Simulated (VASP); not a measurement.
# N in VASP: single point with RPBE

Aim: the single point of N with RPBE.

All numbers are computed with VASP 6.6.1; they aren't measurements. Logs are shortened: lines on timing, memory, paths and dates and some standing lists are left out, and cuts for length are marked.

### 1 The cell of the first run

The cell holds a molecule in a box, 1 atom: a = 15.000 Å, b = 15.500 Å, c = 16.000 Å, α = 90.00°, β = 90.00°, γ = 90.00°.

### 2 Single point, RPBE, collinear spin, ferromagnetic start

Input file INCAR:

```
PREC = Accurate
ENCUT = 520
EDIFF = 1E-6
ISMEAR = 0
SIGMA = 0.005
LREAL = F
LASPH = T
NELM = 200
ALGO = Normal
ISIF = 2
LWAVE = F
LCHARG = T
ISPIN = 2
MAGMOM = 3
LORBIT = 11
GGA = RP
LELF = T
LVHAR = T
NBANDS = 12
ISYM = 0
GGA_COMPAT = F
NELMDL = -8
```

Input file KPOINTS:

```
regular mesh
0
Gamma
  1 1 1
```

Input file POSCAR:

```
N
1.0
   15.0000000000      0.0000000000      0.0000000000
    0.0000000000     15.5000000000      0.0000000000
    0.0000000000      0.0000000000     16.0000000000
N
1
Direct
    0.5000000000      0.5000000000      0.5000000000
```

Potentials or basis: VASP PAW PBE potentials, release 64 (N).

Run with:

```sh
$ cat potpaw_PBE.64/N/POTCAR > POTCAR
$ mpirun -np 1 vasp_gam > vasp.out
```

OUTCAR:

```text
PREC = Accurate
   ENCUT = 520
   EDIFF = 1E-6
   ISMEAR = 0
   LREAL = F
   LASPH = T
   NELM = 200
   ISIF = 2
   ISPIN = 2
   LORBIT = 11
   GGA = RP
   ISYM = 0
   NELMDL = -8

 ion  position               nearest neighbor table
   1  0.500  0.500  0.500-

IMPORTANT INFORMATION: All symmetrisations will be switched off!
NOSYMM: (Re-)initialisation of all symmetry stuff for point group C_1.

----------------------------------------------------------------------------------------

                                     Primitive cell

  volume of cell :    3720.0000

  direct lattice vectors                    reciprocal lattice vectors
    15.000000000  0.000000000  0.000000000     0.066666667  0.000000000  0.000000000
     0.000000000 15.500000000  0.000000000     0.000000000  0.064516129  0.000000000
     0.000000000  0.000000000 16.000000000     0.000000000  0.000000000  0.062500000

  length of vectors
    15.000000000 15.500000000 16.000000000     0.066666667  0.064516129  0.062500000

  position of ions in fractional coordinates (direct lattice)
     0.500000000  0.500000000  0.500000000

  ion indices of the primitive-cell ions
   primitive index   ion index
                 1           1

----------------------------------------------------------------------------------------

 KPOINTS: regular mesh

Automatic generation of k-mesh.
 Grid dimensions read from file:
 generate k-points for:    1    1    1

 Generating k-lattice:

  Cartesian coordinates                     Fractional coordinates (reciprocal lattice)
     0.066666667  0.000000000  0.000000000     1.000000000  0.000000000  0.000000000
     0.000000000  0.064516129  0.000000000     0.000000000  1.000000000  0.000000000
     0.000000000  0.000000000  0.062500000     0.000000000  0.000000000  1.000000000

  Length of vectors
     0.066666667  0.064516129  0.062500000

  Shift w.r.t. Gamma in fractional coordinates (k-lattice)
     0.000000000  0.000000000  0.000000000

 Subroutine IBZKPT returns following result:
 ===========================================

 Found      1 irreducible k-points:

 Following reciprocal coordinates:
            Coordinates               Weight
  0.000000  0.000000  0.000000      1.000000
   k-points           NKPTS =      1   k-points in BZ     NKDIM =      1   number of bands    NBANDS=     12
   number of dos      NEDOS =    301   number of ions     NIONS =      1
   total plane-waves  NPLWV = ******
   dimension x,y,z NGX =   112 NGY =  120 NGZ =  120
   dimension x,y,z NGXF=   224 NGYF=  240 NGZF=  240
   ions per type =               1
   NGX,Y,Z   is equivalent  to a cutoff of  12.41, 12.87, 12.47 a.u.
   NGXF,Y,Z  is equivalent  to a cutoff of  24.83, 25.74, 24.94 a.u.
 SYSTEM =  unknown system
   PREC   = accura    normal or accurate (medium, high low for compatibility)
   ISTART =      0    job   : 0-new  1-cont  2-samecut
   ICHARG =      2    charge: 1-file 2-atom 10-const
   ISPIN  =      2    spin polarized calculation?
   LNONCOLLINEAR =      F non collinear calculations
   LSORBIT =      F    spin-orbit coupling
   LASPH  =      T    aspherical Exc in radial PAW
   ENCUT  =  520.0 eV  38.22 Ry    6.18 a.u.  27.89 28.82 29.75*2*pi/ulx,y,z
   NELM   =    200;   NELMIN=  2; NELMDL= -8     # of ELM steps
   EDIFF  = 0.1E-05   stopping-criterion for ELM
   LREAL  =      F    real-space projection
   EDIFFG = 0.1E-04   stopping-criterion for IOM
   NSW    =      0    number of steps for IOM
   IBRION =     -1    ionic relax: 0-MD 1-quasi-New 2-CG
   NFREE  =      0    steps in history (QN), initial steepest desc. (CG)
   ISIF   =      2    stress and relaxation
   ISYM   =      0    0-nonsym 1-usesym 2-fastsym
   POTIM  = 0.5000    time-step for ionic-motion
   TEBEG  =    0.0;   TEEND  =   0.0 temperature during run
   PSTRESS=    0.0 pullay stress
   NELECT =       5.0000    total number of electrons
   NUPDOWN=      -1.0000    fix difference up-down
   EMIN   =  10.00;   EMAX   =-10.00  energy-range for DOS
   EFERMI =   0.00;   METHOD = LEGACY
   ISMEAR =     0;   SIGMA  =   0.01  broadening in eV -4-tet -1-fermi 0-gaus
   EFERMI_NEDOS =   21; number of points for ismear=-14 and -15
   IALGO  =     38    algorithm
   IMIX   =      4    mixing-type and parameters
     AMIX     =   0.40;   BMIX     =  1.00
     AMIX_MAG =   1.60;   BMIX_MAG =  1.00
  volume/ion in A,a.u.               =    3720.00     25103.80
  Fermi-wavevector in a.u.,A,eV,Ry     =   0.180669  0.341415  0.444112  0.032641
  Thomas-Fermi vector in A             =   0.906350
   LORBIT       =     11    0 simple, 1 ext, 2 COOP (PROOUT), +10 PAW based schemes
   GGA     = RP    functional components
   LHFCALC =     F    Hartree Fock is set to
   AEXX    =    0.0000 exact exchange contribution
   IVDW    =     0    specifies the selected vdW correction
   LEPSILON=     F    determine dielectric tensor
   LRPA    =     F    only Hartree local field effects (RPA)
 spin polarized calculation
 Gauss-broadening in eV      SIGMA  =   0.01
  energy-cutoff  :      520.00
  volume of cell :     3720.00
 maximum number of plane-waves:     50071
 NGX is ok and might be reduce to   112

 number of electron       4.9999999 magnetization       2.9999998

 Free energy of the ion-electron system (eV)
  ---------------------------------------------------
  ext. energy  EPLUGINS =         0.00000000
  ---------------------------------------------------
  free energy    TOTEN  =        -3.17109349 eV

  energy without entropy =       -3.17109349  energy(sigma->0) =       -3.17109349

 E-fermi :  -8.1983     XC(G=0):  -0.1342

 val. band max:       -8.2385823990   @ k =   0.0000   0.0000   0.0000
 cond. band min:      -4.0519986167   @ k =   0.0000   0.0000   0.0000
 fundamental gap:      4.1865837823
 Fermi energy:        -8.1982708630

 spin component 1

 k-point     1 :       0.0000    0.0000    0.0000
  band No.  band energies     occupation
      1     -19.9155      1.00000
      2      -8.2386      1.00000
      3      -8.2386      1.00000
      4      -8.2386      1.00000
      5      -0.3921      0.00000
      6       0.2080      0.00000
      7       0.4400      0.00000
      8       0.4670      0.00000
      9       0.4970      0.00000
     10       0.5802      0.00000
     11       0.6262      0.00000
     12       0.9759      0.00000
 Fermi energy:        -8.1982708630

 spin component 2

 k-point     1 :       0.0000    0.0000    0.0000
  band No.  band energies     occupation
      1     -15.2972      1.00000
      2      -4.0520      0.00000
      3      -4.0520      0.00000
      4      -4.0520      0.00000
      5      -0.0370      0.00000
      6       0.5060      0.00000
      7       0.5814      0.00000
      8       0.5990      0.00000
      9       0.6178      0.00000
     10       0.6476      0.00000
     11       0.6583      0.00000
     12       1.1618      0.00000

------------------------ aborting loop because EDIFF is reached ----------------------------------------

  FORCE on cell =-STRESS in cart. coord.  units (eV):
  Direction    XX          YY          ZZ          XY          YZ          ZX
  --------------------------------------------------------------------------------------
  -------------------------------------------------------------------------------------
  Total       -0.0201274     -0.0204895     -0.0201874      0.0000000     -0.0000001     -0.0000000
  in kB       -0.0086687     -0.0088247     -0.0086946      0.0000000     -0.0000000     -0.0000000
  external PRESSURE =      -0.0087293 kB  Pullay stress =       0.0000000 kB

 VOLUME and BASIS-vectors are now :
 -----------------------------------------------------------------------------
  energy-cutoff  :      520.00
  volume of cell :     3720.00
      direct lattice vectors                 reciprocal lattice vectors
    15.000000000  0.000000000  0.000000000     0.066666667  0.000000000  0.000000000
     0.000000000 15.500000000  0.000000000     0.000000000  0.064516129  0.000000000
     0.000000000  0.000000000 16.000000000     0.000000000  0.000000000  0.062500000

 POSITION                                       TOTAL-FORCE (eV/Angst)
 -----------------------------------------------------------------------------------
      7.50000      7.75000      8.00000        -0.000000      0.000000     -0.000000
 -----------------------------------------------------------------------------------
    total drift:                               -0.000000      0.000000     -0.000000

  FREE ENERGIE OF THE ION-ELECTRON SYSTEM (eV)
  ---------------------------------------------------
  free  energy   TOTEN  =        -3.1710934903 eV

  energy  without entropy=       -3.1710934903  energy(sigma->0) =       -3.17109349

 total charge

# of ion       s       p       d       tot
------------------------------------------
    1        1.370   1.908   0.000   3.278

 magnetization (x)

# of ion       s       p       d       tot
------------------------------------------
    1        0.038   1.908   0.000   1.946
```

stdout:

```text
POSCAR found type information on POSCAR N
 POSCAR found :  1 types and       1 ions
 scaLAPACK will be used
 -----------------------------------------------------------------------------
|                                                                             |
|                                                                             |
|     You enforced a specific xc type in the INCAR file but a different       |
|     I HOPE YOU KNOW WHAT YOU ARE DOING!                                     |
|                                                                             |
 -----------------------------------------------------------------------------

 LDA part: xc-table for (Slater+PW92), standard interpolation
 POSCAR, INCAR and KPOINTS ok, starting setup
 FFT: planning ... GRIDC
 FFT: planning ... GRID_SOFT
 FFT: planning ... GRID
 WAVECAR not read
 entering main loop
```

It took 16 min on 1 thread of Intel Xeon (Emerald Rapids), shared host; peak memory 3.3 GiB.

Results:

| Quantity | Value |
| --- | --- |
| Free energy | -3.1711 eV |
| Gap between the frontier levels | 4.19 eV |
| Net moment | 3.00 μB per cell |
| Site moments | N +1.95 μB |
| Valence electrons inside the program's atomic spheres | N 3.28 |

Caveat: the PAW data sets were made with another functional, which shifts forces and pressure a little.
